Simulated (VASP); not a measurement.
Write the native input for VASP 6.6.1 that does the following.

| Property | Result |
| --- | --- |
| Task | single point |
| Functional | PBE |
| Potentials or basis | VASP PAW PBE potentials, release 64 (Sr_sv, Cl) |
| Cutoff | 520 eV |
| k mesh | 6 × 6 × 6 |
| Occupations | gaussian, width 0.01 eV |
| Spin | no spin polarisation |
| Dipole correction | no |
| Further INCAR settings | ALGO = Normal; EDIFF = 1e-07; NBANDS = 33 |

The structure of SrCl2 lies in POSCAR:

```
SrCl2
1.0
   -2.8463224196      2.8463224196      7.0664361772
    2.8463224196     -2.8463224196      7.0664361772
    2.8463224196      2.8463224196     -7.0664361772
Sr Cl
2 4
Direct
    0.7500000000      0.2500000000      0.5000000000
    0.0000000000      0.0000000000      0.0000000000
    0.5426323139      0.0426323139      0.5000000000
    0.7926323139      0.7926323139      0.0000000000
    0.2073676861      0.2073676861      0.0000000000
    0.9573676861      0.4573676861      0.5000000000
```

One way to write it, as run:

INCAR

```
SYSTEM = SrCl2
PREC = Accurate ; ENCUT = 520
EDIFF = 1E-7 ; ISMEAR = 0
SIGMA = 0.01 ; LREAL = .False.
LASPH = .True. ; NELM = 80
ALGO = Normal ; ISIF = 2
LWAVE = .False. ; LCHARG = .True.
GGA = PE ; LELF = .True.
LVHAR = .True. ; NBANDS = 33
```

KPOINTS

```
Automatic mesh
0
Gamma
  6 6 6
  0 0 0
```

Potentials or basis: VASP PAW PBE potentials, release 64 (Sr_sv, Cl).

Launch:

```bash
$ cat potpaw_PBE.64/Sr_sv/POTCAR potpaw_PBE.64/Cl/POTCAR > POTCAR
$ mpirun -np 1 vasp_std > vasp.out
```

It gave:

```
Pressure               : 0.1 GPa
Largest force          : 0.008 eV/Å
Band gap on the k mesh : 5.46 eV (least direct gap 5.60 eV)
```

Run time: 5.9 min on 1 thread of Intel(R) Xeon(R) Platinum 8375C CPU @ 2.90GHz (Ice Lake), on a shared host, peak memory 0.57 GiB.
